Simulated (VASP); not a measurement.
Write the native input for VASP 6.6.1 that does the following.

* Task: single point
* Functional: revPBE
* Potentials or basis: VASP PAW PBE potentials, release 64 (Fe)
* Cutoff: 600 eV
* k mesh: 16 × 16 × 9
* Occupations: fermi-dirac, width 0.1 eV
* Spin: no spin polarisation
* Dipole correction: no
* Further INCAR settings: ALGO = Normal; EDIFF = 1e-06; NBANDS = 15

The structure of Fe lies in POSCAR:

```
Fe
1.0
    2.4061630455      0.0000000000      0.0000000000
   -1.2030815228      2.0837983230      0.0000000000
    0.0000000000      0.0000000000      3.8053164763
Fe
2
Direct
    0.3333333333      0.6666666667      0.2500000000
    0.6666666667      0.3333333333      0.7500000000
```

This isn't the form of Fe at room conditions, which is bcc.

The input as run:

INCAR

```
PREC = Accurate
ENCUT = 600
EDIFF = 1E-6
ISMEAR = -1
SIGMA = 0.1
LREAL = False
LASPH = True
NELM = 120
ALGO = Normal
ISIF = 2
LWAVE = False
LCHARG = False
GGA = RE
NBANDS = 15
GGA_COMPAT = False
```

KPOINTS

```
Automatic mesh
0
Gamma
  16 16 9
```

Potentials or basis: VASP PAW PBE potentials, release 64 (Fe).

Launch:

```console
$ cat potpaw_PBE.64/Fe/POTCAR > POTCAR
$ mpirun -np 1 vasp_std > vasp.out
```

It gave:

- Pressure: 26.6 GPa
- Band gap on the k mesh: zero (bands 8 and 9 overlap by 2.06 eV)

Caveat: the cell stands under pressure; the PAW data sets were made with another functional, which shifts forces and pressure a little; the run has no spin polarisation.

Run time: 24 s on 1 thread of Intel(R) Xeon(R) Platinum 8559C (Emerald Rapids), on a shared host, peak memory 0.16 GiB.
